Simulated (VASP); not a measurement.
Here is a VASP 6.6.1 calculation.

INCAR

```
SYSTEM = Mg16O17
PREC     = Accurate       ! precision mode
ENCUT    = 520            ! plane-wave cutoff, eV
EDIFF    = 1E-6           ! SCF threshold, eV
ISMEAR   = -1             ! smearing method
SIGMA    = 0.01           ! smearing width, eV
LREAL    = Auto         
LASPH    = .TRUE.         ! aspherical terms in the spheres
NELM     = 120            ! most SCF steps
ALGO     = Normal         ! electronic algorithm
ISIF     = 2              ! what is computed and relaxed
LWAVE    = .FALSE.        ! write WAVECAR
LCHARG   = .TRUE.         ! write CHGCAR
GGA      = PE             ! functional
LELF     = .TRUE.         ! ELF
LVHAR    = .TRUE.       
NBANDS   = 89             ! bands
NELECT   = 136.0        
GGA_COMPAT= .FALSE.
```

KPOINTS

```
Automatic mesh
0
G
  1 1 1
  0 0 0
```

POSCAR

```
Mg16O17
1.0
   -4.2543812300      4.2543812300      4.2543812300
    4.2543812300     -4.2543812300      4.2543812300
    4.2543812300      4.2543812300     -4.2543812300
Mg O
16 17
Direct
   -0.0322788421     -0.0323761536     -0.0080911884
    0.0061758687      0.2470454440      0.7499593543
    0.0016494761      0.4996860613      0.4994292672
    0.0111971630      0.7607362446      0.2759609298
    0.2471253616      0.0060960686      0.7500074223
    0.2627328017      0.2625944737      0.4980838306
    0.2335165671      0.4868564635      0.2259046494
    0.2542999655      0.7519629359      0.0043613863
    0.4998601171      0.0015670904      0.4994520672
    0.4871974061      0.2333540288      0.2260419196
    0.5127134552      0.5125637272      0.0054567277
    0.4828497704      0.7653934436      0.7535954882
    0.7609295747      0.0109331998      0.2759511752
    0.7521165422      0.2541872582      0.0043395265
    0.7655237798      0.4829185230      0.7536859831
    0.7213173512      0.7212079346      0.5052942799
    0.0171234067      0.0169943632      0.5211234913
   -0.0116381202      0.2486198210      0.2471761328
    0.0051189583      0.5043910933      0.0034773564
    0.0401779932      0.7517743068      0.7525830025
    0.2488050419     -0.0117909038      0.2471817741
    0.2448991860      0.2447950580     -0.0227525449
    0.2551205314      0.5038485937      0.7514895415
    0.2524374150      0.7531071681      0.4998715172
    0.5045195491      0.0049374983      0.0034534987
    0.5039714083      0.2550145230      0.7515138694
    0.4287401390      0.4285301202      0.3981402720
    0.4932808995      0.7531079907      0.2557348393
    0.7519362575      0.0401831643      0.7525681943
    0.7532472589      0.2523012024      0.4998441336
    0.7532714693      0.4931097818      0.2557575218
    0.7771851701      0.7769242626      0.0959662470
    0.6955382793      0.6956118505      0.7469558623
```

Potentials or basis: VASP PAW PBE potentials, release 64 (Mg, O).

Launch:

```console
$ cat potpaw_PBE.64/Mg/POTCAR potpaw_PBE.64/O/POTCAR > POTCAR
$ mpirun -np 1 vasp_gam > vasp.out
```

Problem. Predict the largest force.

Solution. 0.789 eV/Å.

Forces in eV/Å, atoms in the order of the input:
```
Mg  -0.034 -0.034 -0.031
Mg   0.026 -0.010  0.003
Mg  -0.002  0.016 -0.002
Mg  -0.074 -0.034 -0.034
Mg  -0.013  0.027  0.002
Mg  -0.089 -0.089 -0.318
Mg   0.038  0.063 -0.037
Mg  -0.023 -0.001 -0.003
Mg   0.015 -0.002 -0.004
Mg   0.064  0.033 -0.038
Mg   0.046  0.046 -0.202
Mg  -0.097  0.052 -0.035
Mg  -0.032 -0.076 -0.032
Mg   0.000 -0.023 -0.004
Mg   0.056 -0.104 -0.032
Mg  -0.043 -0.043  0.088
O   -0.012 -0.013  0.070
O   -0.018 -0.025 -0.062
O    0.025  0.002  0.018
O   -0.148  0.140  0.183
O   -0.023 -0.017 -0.063
O    0.043  0.045  0.061
O   -0.084  0.069  0.048
O   -0.020 -0.008  0.017
O    0.005  0.025  0.018
O    0.069 -0.086  0.050
O    0.141  0.144 -0.246
O    0.017  0.017 -0.073
O    0.139 -0.148  0.182
O   -0.006 -0.019  0.017
O    0.017  0.016 -0.072
O   -0.041 -0.040 -0.250
O    0.057  0.075  0.783
```

Caveat: the k points lie up to 1.04 Å⁻¹ apart, too coarse for converged energies, forces and pressures; the cell carries a net charge on a neutralising background, which shifts energy and pressure.

Time and hardware: the PBE single point behind this (33 atoms in its input) took 2.2 min on one MPI rank of Intel Xeon 8481C. The host was shared with other jobs.
